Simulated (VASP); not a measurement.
## Zr2MoCS2O2 (an interface model): single point with PBEsol+D4

Zr2MoCS2O2 (an interface model):

```xyz
8
Lattice="3.1988 0.0000 0.0000 -1.5994 2.7703 0.0000 0.0000 0.0000 25.9200" Properties=species:S:1:pos:R:3 pbc="T T T"
S     1.5994    0.9234    7.7853
S     1.5994    0.9234   10.8555
Mo    0.0000    1.8468    9.3219
O     0.0000    0.0000   13.6172
O     0.0000    1.8468   18.3121
Zr    0.0000    1.8468   14.5655
Zr    0.0000    0.0000   17.3599
C     1.5994    0.9234   15.9625
```

* Program: VASP 6.6.1
* Task: single point
* Functional: PBEsol
* Dispersion: D4
* Potentials or basis: VASP PAW PBE potentials, release 64 (S, Mo_sv, O, Zr_sv, C)
* Cutoff: 520 eV
* k mesh: 12 × 12 × 1
* Occupations: gaussian, width 0.04 eV
* Spin: no spin polarisation

| Item | Value |
| --- | --- |
| Largest force | 0.040 eV/Å |
| Band gap on the k mesh | 0.73 eV (least direct gap 1.59 eV) |
| Dispersion energy per atom | -0.140 eV |

Forces in eV/Å, atoms in the order of the input:
```
S    0.000  0.000  0.001
S    0.000  0.000 -0.002
Mo   0.000  0.000 -0.001
O    0.000  0.000 -0.039
O    0.000  0.000  0.040
Zr   0.000  0.000  0.020
Zr   0.000  0.000 -0.021
C    0.000  0.000  0.001
```

Levels at points of the mesh, in eV from the valence-band top:
```tsv
k point	band 31	band 32	band 33	band 34	band 35	band 36
(0.00, 0.00, 0.00)	-0.09	0.00	0.00	1.95	1.95	2.26
(0.50, 0.00, 0.00)	-1.39	-0.94	-0.94	0.73	1.86	2.41
```

Wall time 8.7 min on 1 thread of Intel Xeon 8481C (shared host), peak memory 0.47 GiB.

Caveat: the PAW data sets were made with another functional, which shifts forces and pressure a little.
